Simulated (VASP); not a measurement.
# K (Im-3m) in VASP: settings compared

Aim: see how the results for K move with the level of theory and the settings. Levels: PBE, r2SCAN. Tasks: single point.

Everything below comes from runs of VASP 6.6.1. Logs are shortened: lines on timing, memory, paths and dates and some standing lists are left out, and cuts for length are marked.

### Step 1. The cell of the first run

It takes space group Im-3m (No. 229, cubic). The conventional cell has a = 5.298 Å, b = 5.298 Å, c = 5.298 Å, α = 90.00°, β = 90.00°, γ = 90.00°.

### Step 2. Single point, PBE (74.37 Å³/atom)

INCAR reads:

```
ALGO = Normal
EDIFF = 1E-6
ENCUT = 500
GGA = PE
GGA_COMPAT = F
ISIF = 2
ISMEAR = 0
LASPH = T
LCHARG = T
LELF = T
LREAL = F
LVHAR = T
LWAVE = F
NBANDS = 10
NELM = 120
PREC = Accurate
SIGMA = 0.05
```

KPOINTS reads:

```
k-points
0
Gamma
  6 6 6
```

POSCAR reads:

```
K
1.0
   -2.6492160726      2.6492160726      2.6492160726
    2.6492160726     -2.6492160726      2.6492160726
    2.6492160726      2.6492160726     -2.6492160726
K
1
Direct
    0.0000000000      0.0000000000      0.0000000000
```

Potentials or basis: VASP PAW PBE potentials, release 64 (K_sv).

Run with:

```sh
$ cat potpaw_PBE.64/K_sv/POTCAR > POTCAR
$ mpirun -np 1 vasp_std > vasp.out
```

OUTCAR:

```text
EDIFF = 1E-6
   ENCUT = 500
   GGA = PE
   ISIF = 2
   ISMEAR = 0
   LASPH = T
   LREAL = F
   NELM = 120
   PREC = Accurate

 ion  position               nearest neighbor table
   1  0.000  0.000  0.000-

  LATTYP: Found a body centered cubic cell.
 ALAT       =     5.2984321452

  Lattice vectors:

 A1 = (  -2.6492160726,   2.6492160726,   2.6492160726)
 A2 = (   2.6492160726,  -2.6492160726,   2.6492160726)
 A3 = (   2.6492160726,   2.6492160726,  -2.6492160726)

Analysis of symmetry for initial positions (statically):
=====================================================================
 Subroutine PRICEL returns:
 Original cell was already a primitive cell.

 Routine SETGRP: Setting up the symmetry group for a
 body centered cubic supercell.

 Subroutine GETGRP returns: Found 48 space group operations
 (whereof 48 operations were pure point group operations)
 out of a pool of 48 trial point group operations.

The static configuration has the point symmetry O_h .

Analysis of symmetry for dynamics (positions and initial velocities):
=====================================================================
 Subroutine PRICEL returns:
 Original cell was already a primitive cell.

 Routine SETGRP: Setting up the symmetry group for a
 body centered cubic supercell.

 Subroutine GETGRP returns: Found 48 space group operations
 (whereof 48 operations were pure point group operations)
 out of a pool of 48 trial point group operations.

The dynamic configuration has the point symmetry O_h .

 Subroutine INISYM returns: Found 48 space group operations
 (whereof 48 operations are pure point group operations),
 and found     1 'primitive' translations

----------------------------------------------------------------------------------------

                                     Primitive cell

  volume of cell :      74.3725

  direct lattice vectors                    reciprocal lattice vectors
    -2.649216073  2.649216073  2.649216073     0.000000000  0.188735077  0.188735077
     2.649216073 -2.649216073  2.649216073     0.188735077  0.000000000  0.188735077
     2.649216073  2.649216073 -2.649216073     0.188735077  0.188735077  0.000000000

  length of vectors
     4.588576838  4.588576838  4.588576838     0.266911706  0.266911706  0.266911706

  position of ions in fractional coordinates (direct lattice)
     0.000000000  0.000000000  0.000000000

  ion indices of the primitive-cell ions
   primitive index   ion index
                 1           1

----------------------------------------------------------------------------------------

 KPOINTS: k-points

Automatic generation of k-mesh.
 Grid dimensions read from file:
 generate k-points for:    6    6    6

 Generating k-lattice:

  Cartesian coordinates                     Fractional coordinates (reciprocal lattice)
     0.000000000  0.031455846  0.031455846     0.166666667  0.000000000  0.000000000
     0.031455846  0.000000000  0.031455846     0.000000000  0.166666667  0.000000000
     0.031455846  0.031455846  0.000000000     0.000000000  0.000000000  0.166666667

  Length of vectors
     0.044485284  0.044485284  0.044485284

  Shift w.r.t. Gamma in fractional coordinates (k-lattice)
     0.000000000  0.000000000  0.000000000

 Subroutine IBZKPT returns following result:
 ===========================================

 Found     16 irreducible k-points:

 Following reciprocal coordinates:
            Coordinates               Weight
  0.000000  0.000000  0.000000      1.000000
  0.166667  0.000000  0.000000     12.000000
  0.333333  0.000000  0.000000     12.000000
  0.500000  0.000000  0.000000      6.000000
  0.166667  0.166667  0.000000     24.000000
  0.333333  0.166667  0.000000     48.000000
[... 8 lines left out ...]
  0.500000  0.500000  0.333333     12.000000
  0.500000  0.500000  0.500000      1.000000
   k-points           NKPTS =     16   k-points in BZ     NKDIM =     16   number of bands    NBANDS=     10
   number of dos      NEDOS =    301   number of ions     NIONS =      1
   total plane-waves  NPLWV =  46656
   dimension x,y,z NGX =    36 NGY =   36 NGZ =   36
   dimension x,y,z NGXF=    72 NGYF=   72 NGZF=   72
   ions per type =               1
   NGX,Y,Z   is equivalent  to a cutoff of  13.04, 13.04, 13.04 a.u.
   NGXF,Y,Z  is equivalent  to a cutoff of  26.09, 26.09, 26.09 a.u.
 SYSTEM =  unknown system
   PREC   = accura    normal or accurate (medium, high low for compatibility)
   ISTART =      0    job   : 0-new  1-cont  2-samecut
   ICHARG =      2    charge: 1-file 2-atom 10-const
   ISPIN  =      1    spin polarized calculation?
   LNONCOLLINEAR =      F non collinear calculations
   LSORBIT =      F    spin-orbit coupling
   LASPH  =      T    aspherical Exc in radial PAW
   ENCUT  =  500.0 eV  36.75 Ry    6.06 a.u.   8.37  8.37  8.37*2*pi/ulx,y,z
   NELM   =    120;   NELMIN=  2; NELMDL= -5     # of ELM steps
   EDIFF  = 0.1E-05   stopping-criterion for ELM
   LREAL  =      F    real-space projection
   EDIFFG = 0.1E-04   stopping-criterion for IOM
   NSW    =      0    number of steps for IOM
   IBRION =     -1    ionic relax: 0-MD 1-quasi-New 2-CG
   NFREE  =      0    steps in history (QN), initial steepest desc. (CG)
   ISIF   =      2    stress and relaxation
   ISYM   =      2    0-nonsym 1-usesym 2-fastsym
   POTIM  = 0.5000    time-step for ionic-motion
   TEBEG  =    0.0;   TEEND  =   0.0 temperature during run
   PSTRESS=    0.0 pullay stress
   NELECT =       9.0000    total number of electrons
   NUPDOWN=      -1.0000    fix difference up-down
   EMIN   =  10.00;   EMAX   =-10.00  energy-range for DOS
   EFERMI =   0.00;   METHOD = LEGACY
   ISMEAR =     0;   SIGMA  =   0.05  broadening in eV -4-tet -1-fermi 0-gaus
   EFERMI_NEDOS =   21; number of points for ismear=-14 and -15
   IALGO  =     38    algorithm
   IMIX   =      4    mixing-type and parameters
     AMIX     =   0.40;   BMIX     =  1.00
     AMIX_MAG =   1.60;   BMIX_MAG =  1.00
  volume/ion in A,a.u.               =      74.37       501.89
  Fermi-wavevector in a.u.,A,eV,Ry     =   0.809751  1.530208  8.921300  0.655697
  Thomas-Fermi vector in A             =   1.918800
   LORBIT       =      0    0 simple, 1 ext, 2 COOP (PROOUT), +10 PAW based schemes
   GGA     = PE    functional components
   LHFCALC =     F    Hartree Fock is set to
   AEXX    =    0.0000 exact exchange contribution
   IVDW    =     0    specifies the selected vdW correction
   LEPSILON=     F    determine dielectric tensor
   LRPA    =     F    only Hartree local field effects (RPA)
 non-spin polarized calculation
 Gauss-broadening in eV      SIGMA  =   0.05
  energy-cutoff  :      500.00
  volume of cell :       74.37
 maximum number of plane-waves:      1926
 NGX is ok and might be reduce to    36

 number of electron       9.0000002 magnetization

 Free energy of the ion-electron system (eV)
  ---------------------------------------------------
  ext. energy  EPLUGINS =         0.00000000
  ---------------------------------------------------
  free energy    TOTEN  =        -1.02676765 eV

  energy without entropy =       -1.02057596  energy(sigma->0) =       -1.02367180

 E-fermi :  -0.1166     XC(G=0):  -5.6244

 val. band max:       -0.3870669315   @ k =   0.1667   0.1667   0.1667
 cond. band min:      -0.1109991689   @ k =   0.3333   0.1667   0.0000
 fundamental gap:      0.2760677626
 Fermi energy:        -0.1165609415

 k-point     1 :       0.0000    0.0000    0.0000
  band No.  band energies     occupation
      1     -32.2818      2.00000
      2     -15.7321      2.00000
      3     -15.7321      2.00000
      4     -15.7321      2.00000
      5      -2.2846      2.00000
      6       4.1391      0.00000
      7       4.1391      0.00000
      8       4.1391      0.00000
      9       5.0425      0.00000
     10       5.0425      0.00000

 k-point     2 :       0.1667    0.0000    0.0000
  band No.  band energies     occupation
      1     -32.2809      2.00000
      2     -15.7485      2.00000
      3     -15.7376      2.00000
      4     -15.7320      2.00000
      5      -1.9458      2.00000
      6       3.5080      0.00000
      7       3.7626      0.00000
      8       4.4080      0.00000
      9       4.7988      0.00000
     10       4.9829      0.00000

 k-point     3 :       0.3333    0.0000    0.0000
  band No.  band energies     occupation
      1     -32.2789      2.00000
      2     -15.7809      2.00000
      3     -15.7486      2.00000
      4     -15.7320      2.00000
      5      -0.9887      2.00000
      6       2.0052      0.00000
      7       3.2276      0.00000
      8       4.8775      0.00000
      9       5.0960      0.00000
     10       5.1829      0.00000

 k-point     4 :       0.5000    0.0000    0.0000
  band No.  band energies     occupation
      1     -32.2780      2.00000
      2     -15.7969      2.00000
      3     -15.7540      2.00000
      4     -15.7319      2.00000
      5       0.3027      0.00000
      6       0.5388      0.00000
      7       3.0172      0.00000
      8       4.6976      0.00000
      9       5.5663      0.00000
     10       5.7558      0.00000
[... 118 lines left out ...]
 k-point    14 :      -0.3333    0.3333    0.3333
  band No.  band energies     occupation
      1     -32.2765      2.00000
      2     -15.7748      2.00000
      3     -15.7668      2.00000
      4     -15.7668      2.00000
      5       0.1482      0.00000
      6       2.0695      0.00000
      7       3.2609      0.00000
      8       3.2609      0.00000
      9       3.8750      0.00000
     10       5.5239      0.00000

 k-point    15 :       0.5000    0.5000    0.3333
  band No.  band energies     occupation
      1     -32.2757      2.00000
      2     -15.7835      2.00000
      3     -15.7728      2.00000
      4     -15.7674      2.00000
      5       1.1453      0.00000
      6       1.3672      0.00000
      7       2.8529      0.00000
      8       3.2371      0.00000
      9       4.0137      0.00000
     10       5.9573      0.00000

 k-point    16 :       0.5000    0.5000    0.5000
  band No.  band energies     occupation
      1     -32.2749      2.00000
      2     -15.7791      2.00000
      3     -15.7791      2.00000
      4     -15.7791      2.00000
      5       1.5349      0.00000
      6       1.5349      0.00000
      7       3.3041      0.00000
      8       3.3041      0.00000
      9       3.3041      0.00000
     10       5.3039      0.00000

------------------------ aborting loop because EDIFF is reached ----------------------------------------

  FORCE on cell =-STRESS in cart. coord.  units (eV):
  Direction    XX          YY          ZZ          XY          YZ          ZX
  --------------------------------------------------------------------------------------
  -------------------------------------------------------------------------------------
  Total       -0.0051959     -0.0051959     -0.0051959     -0.0000000     -0.0000000      0.0000000
  in kB       -0.1119326     -0.1119326     -0.1119326     -0.0000000     -0.0000000      0.0000000
  external PRESSURE =      -0.1119326 kB  Pullay stress =       0.0000000 kB

 VOLUME and BASIS-vectors are now :
 -----------------------------------------------------------------------------
  energy-cutoff  :      500.00
  volume of cell :       74.37
      direct lattice vectors                 reciprocal lattice vectors
    -2.649216073  2.649216073  2.649216073     0.000000000  0.188735077  0.188735077
     2.649216073 -2.649216073  2.649216073     0.188735077  0.000000000  0.188735077
     2.649216073  2.649216073 -2.649216073     0.188735077  0.188735077  0.000000000

 POSITION                                       TOTAL-FORCE (eV/Angst)
 -----------------------------------------------------------------------------------
      0.00000      0.00000      0.00000         0.000000     -0.000000      0.000000
 -----------------------------------------------------------------------------------
    total drift:                               -0.000000      0.000000      0.000000

  FREE ENERGIE OF THE ION-ELECTRON SYSTEM (eV)
  ---------------------------------------------------
  free  energy   TOTEN  =        -1.0267676455 eV

  energy  without entropy=       -1.0205759600  energy(sigma->0) =       -1.02367180
```

It took 15 s on 1 thread of Intel Xeon 8481C, shared host; peak memory 0.2 GiB.

Results:

```yaml
Free_energy: -1.0268 eV
Pressure: 0.0 GPa
Band_gap_on_the_k_mesh: zero (an odd number of electrons rules out a gap without spin polarisation)
```

Levels at points of the mesh, in eV from the Fermi level:
| k point | band 1 | band 2 | band 3 | band 4 | band 5 | band 6 | band 7 | band 8 |
| --- | --- | --- | --- | --- | --- | --- | --- | --- |
| (0.00, 0.00, 0.00) | -32.17 | -15.62 | -15.62 | -15.62 | -2.17 | 4.26 | 4.26 | 4.26 |
| (0.50, 0.00, 0.00) | -32.16 | -15.68 | -15.64 | -15.62 | 0.42 | 0.66 | 3.13 | 4.81 |
| (0.50, 0.50, 0.50) | -32.16 | -15.66 | -15.66 | -15.66 | 1.65 | 1.65 | 3.42 | 3.42 |

### Step 3. Single point, r2SCAN

POSCAR is that of step 2.

INCAR.step1 reads:

```
SYSTEM = K
  ALGO = Normal
  EDIFF = 1E-5
  ENCUT = 550
  GGA = PE
  GGA_COMPAT = .False.
  ISMEAR = 0
  LASPH = .True.
  LCHARG = .False.
  LREAL = .False.
  LWAVE = .True.
  NBANDS = 10
  NELM = 120
  PREC = Accurate
  SIGMA = 0.05
```

INCAR.step2 reads:

```
SYSTEM = K
  ALGO = Normal
  EDIFF = 1E-6
  ENCUT = 550
  GGA_COMPAT = .False.
  ISIF = 2
  ISMEAR = 0
  ISTART = 1
  LASPH = .True.
  LCHARG = .False.
  LMIXTAU = .True.
  LREAL = .False.
  LWAVE = .False.
  METAGGA = R2SCAN
  NBANDS = 10
  NELM = 120
  PREC = Accurate
  SIGMA = 0.05
```

KPOINTS reads:

```
k-points
0
Gamma
  12 12 12
  0 0 0
```

Potentials or basis: VASP PAW PBE potentials, release 64 (K_sv).

Run with:

```sh
$ cat potpaw_PBE.64/K_sv/POTCAR > POTCAR
$ cp INCAR.step1 INCAR
$ mpirun -np 1 vasp_std > vasp.out
$ cp INCAR.step2 INCAR
$ mpirun -np 1 vasp_std > vasp.out
```

Wall time 2.7 min (1 thread of Intel Xeon 8481C, shared host); peak memory 0.24 GiB.

It converged, with:

```
Free energy            : -6.0107 eV
Pressure               : 0.1 GPa
Band gap on the k mesh : zero (an odd number of electrons rules out a gap without spin polarisation)
```

Levels at points of the mesh, in eV from the Fermi level:
```tsv
k point	band 2	band 3	band 4	band 5	band 6	band 7
(0.00, 0.00, 0.00)	-16.31	-16.31	-16.31	-2.26	4.76	4.76
(0.50, 0.00, 0.00)	-16.38	-16.33	-16.31	0.59	0.66	3.51
(0.50, 0.50, 0.50)	-16.36	-16.36	-16.36	1.81	1.81	3.76
```

Caveat: the PAW data sets were made with another functional, which shifts forces and pressure a little.

### Step 4. Single point, r2SCAN (74.67 Å³/atom)

This run uses another cell than the first one, of 74.67 Å³/atom.

POSCAR reads:

```
K
1.0
   -2.6527436614      2.6527436614      2.6527436614
    2.6527436614     -2.6527436614      2.6527436614
    2.6527436614      2.6527436614     -2.6527436614
K
1
Direct
    0.0000000000      0.0000000000      0.0000000000
```

INCAR.step1 reads:

```
SYSTEM = K
PREC = Accurate
ENCUT = 550
ISMEAR = 0
SIGMA = 0.05
LREAL = .FALSE.
LASPH = .TRUE.
NELM = 120
NBANDS = 10
GGA = PE
ALGO = Normal
EDIFF = 1E-5
LWAVE = .TRUE.
LCHARG = .FALSE.
GGA_COMPAT = .FALSE.
```

INCAR.step2 reads:

```
SYSTEM = K
PREC = Accurate
ENCUT = 550
EDIFF = 1E-6
ISMEAR = 0
SIGMA = 0.05
LREAL = .FALSE.
LASPH = .TRUE.
NELM = 120
ALGO = Normal
ISIF = 2
LWAVE = .FALSE.
LCHARG = .TRUE.
METAGGA = R2SCAN
LMIXTAU = .TRUE.
LELF = .TRUE.
LVHAR = .TRUE.
NBANDS = 10
ISTART = 1
GGA_COMPAT = .FALSE.
```

KPOINTS reads:

```
regular mesh
0
G
  12 12 12
  0 0 0
```

Run with:

```sh
$ cat potpaw_PBE.64/K_sv/POTCAR > POTCAR
$ cp INCAR.step1 INCAR
$ mpirun -np 1 vasp_std > vasp.out
$ cp INCAR.step2 INCAR
$ mpirun -np 1 vasp_std > vasp.out
```

It used 170 s of CPU time on 1 thread of Intel Xeon 8481C (shared host).

It converged, with:

| Quantity | Value |
| --- | --- |
| Free energy | -6.0109 eV |
| Pressure | 0.1 GPa |
| Band gap on the k mesh | zero (an odd number of electrons rules out a gap without spin polarisation) |

Levels at points of the mesh, in eV from the Fermi level:
```tsv
k point	band 1	band 2	band 3	band 4	band 5	band 6	band 7	band 8
(0.00, 0.00, 0.00)	-33.64	-16.31	-16.31	-16.31	-2.26	4.76	4.76	4.76
(0.50, 0.00, 0.00)	-33.64	-16.38	-16.34	-16.31	0.59	0.66	3.51	5.42
(0.50, 0.50, 0.50)	-33.63	-16.36	-16.36	-16.36	1.81	1.81	3.75	3.75
```

Caveat: the PAW data sets were made with another functional, which shifts forces and pressure a little.

### Step 5. Summary

| level | cell | k mesh | cutoff (eV) | gap on the mesh (eV) | pressure (GPa) |
| --- | --- | --- | --- | --- | --- |
| PBE | a = 4.589 Å, angles 109.5°, 1 atom | 6 × 6 × 6 | 500 | none | 0.0 |
| r2SCAN | a = 4.589 Å, angles 109.5°, 1 atom | 12 × 12 × 12 | 550 | none | 0.1 |
| r2SCAN | a = 4.595 Å, angles 109.5°, 1 atom | 12 × 12 × 12 | 550 | none | 0.1 |

Alike in all rows: task single point; potentials or basis VASP PAW PBE potentials, release 64 (K_sv); no spin polarisation; smearing gaussian 0.05 eV.

Caveats: the PAW data sets were made with another functional, which shifts forces and pressure a little (at least some runs).

Total energies depend on the potentials used, so only differences within one code and one set of settings carry meaning.

The gap in the log of VASP goes by the Fermi energy; the results here count the filled bands.